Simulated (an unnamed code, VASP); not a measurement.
One calculation of Ag, two programs

Contents of POSCAR:

```
Ag
1.0
   -1.7384367000      1.7384367000      1.6970453500
    1.7384367000     -1.7384367000      1.6970453500
    1.7384367000      1.7384367000     -1.6970453500
Ag
1
Direct
    0.0000000000      0.0000000000      0.0000000000
```

INCAR.step1

```
SYSTEM = Ag
PREC = Accurate
ENCUT = 520
ISMEAR = 0
SIGMA = 0.15
LREAL = .FALSE.
LASPH = .TRUE.
NELM = 60
NBANDS = 12
GGA = PE
ALGO = Normal
EDIFF = 1E-4
LWAVE = .TRUE.
LCHARG = .FALSE.
```

File INCAR.step2:

```
SYSTEM = Ag
PREC = Accurate
ENCUT = 520
EDIFF = 1E-7
ISMEAR = 0
SIGMA = 0.15
LREAL = .FALSE.
LASPH = .TRUE.
NELM = 60
ALGO = Normal
ISIF = 2
LWAVE = .FALSE.
LCHARG = .FALSE.
METAGGA = R2SCAN
LMIXTAU = .TRUE.
NBANDS = 12
ISTART = 1
```

Contents of KPOINTS:

```
Automatic mesh
0
G
  20 20 20
  0 0 0
```

Input for the unnamed code:

```yaml
crystal:
  lattice:
    - [-1.7384367, 1.7384367, 1.69704535]
    - [1.7384367, -1.7384367, 1.69704535]
    - [1.7384367, 1.7384367, -1.69704535]
  atoms:
    - { symbol: Ag, position: [0.0, 0.0, 0.0] }
basis:
  ecutwfc: 500
kpoints:
  mp_grid: { grid: [20, 20, 20] }
hamiltonian:
  xc: r2scan
scf:
  occupations: { method: gaussian, width: 0.15 }
output:
  forces: true
  stress: true
  eigenvalues: true
```

Change from the starting cell: strain +0.050 along x and y, +0.025 along z, atoms carried along.

Alike in both runs: task single point; functional r2SCAN; k mesh 20 × 20 × 20; occupations gaussian, width 0.15 eV; no spin polarisation.

|  | VASP | unnamed code |
| --- | --- | --- |
| version | VASP 6.6.1 | unnamed code |
| potentials or method | VASP PAW PBE potentials, release 64 (Ag) | scalar-relativistic, plane waves, PAW |
| plane-wave cutoff (eV) | 520 | 500 |
| valence electrons in the cell | 11 | 19 |

|  | VASP | unnamed code | unnamed code less VASP |
| --- | --- | --- | --- |
| gap on the k mesh at the Fermi level (eV) | none | none | - |
| pressure (GPa) | -10.3 | -10.3 | +0.02 |
| traceless stress, the component that is largest in VASP (GPa) | -0.21 | -0.21 | +0.003 |

VASP's potentials were made for PBE, not for r2SCAN. A gap of «none» marks a metal or a gap that the smearing closes. VASP's potentials hold 11 valence electrons a cell and the unnamed code's 19, so a difference there can come from the potentials and not from the codes.

Time and hardware:

|  | unnamed code | VASP |
| --- | --- | --- |
| wall time | 30 s | not given |
| run on | 1 thread | 1 core |
| processor | Intel Xeon at 2.5 GHz (Skylake/Cascade Lake) | Intel Xeon Platinum 8488C (Sapphire Rapids) |
| launch command | `dft run input.yaml --threads 1 --pin off --max-ram 2560MiB --backend cpu --events-out ev --progress --plain --runs-dir out` | `mpirun -np 1 vasp_std > vasp.out` |

Each time is that of a single run on a host shared with other jobs, which can slow it. A run may also have computed things that aren't shown. The unnamed code was a development build. These times show the scale of the cost.
